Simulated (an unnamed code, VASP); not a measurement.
Two plane-wave programs on CsI

```xyz
2
Lattice="-0.0083 3.8849 3.8849 3.8849 -0.0083 3.8849 3.8849 3.8849 -0.0083" Properties=species:S:1:pos:R:3 pbc="T T T"
Cs    0.0000    0.0000    0.0000
I     3.8807    3.8807    3.8807
```

Change from the starting cell: strain along [111] -0.3%.

Alike in both runs: task single point; functional HSE06; k mesh 4 × 4 × 4; no spin polarisation.

|  | VASP | unnamed code |
| --- | --- | --- |
| version | VASP 6.6.1 | unnamed code |
| potentials or method | VASP PAW PBE potentials, release 64 (Cs_sv, I) | plane waves, PAW |
| plane-wave cutoff (eV) | 520 | 420 |
| occupations | gaussian, width 0.01 eV | fixed |
| valence electrons in the cell | 16 | 26 |

VASP gave:

* gap on the k mesh at the Fermi level (eV): 4.88
* pressure (GPa): 0.1

Problem. What did the unnamed code give for the same quantities?

Solution. gap on the k mesh at the Fermi level (eV): 4.89; pressure (GPa): 0.1.

VASP's potentials hold 16 valence electrons a cell and the unnamed code's 26, so a difference there can come from the potentials and not from the codes. The unnamed code's warnings: stress exchange threshold loose, stress scf threshold loose.

Neither program's run includes spin-orbit coupling.

Run times:

|  | VASP | unnamed code |
| --- | --- | --- |
| wall time | not given | 87 s |
| run on | 1 core | 4 threads |
| processor | AMD EPYC 7R13 (Zen 3) | not recorded |
| launch command | `mpirun -np 1 vasp_std > vasp.out` | `dft run input.yaml --threads 4 --pin off --max-ram 3686MiB --backend cpu --events-out ev --progress --plain --runs-dir out` |

Each run was timed once on a host shared with other jobs, which can slow it. A time includes anything else that the run computed. The unnamed code was a development build.
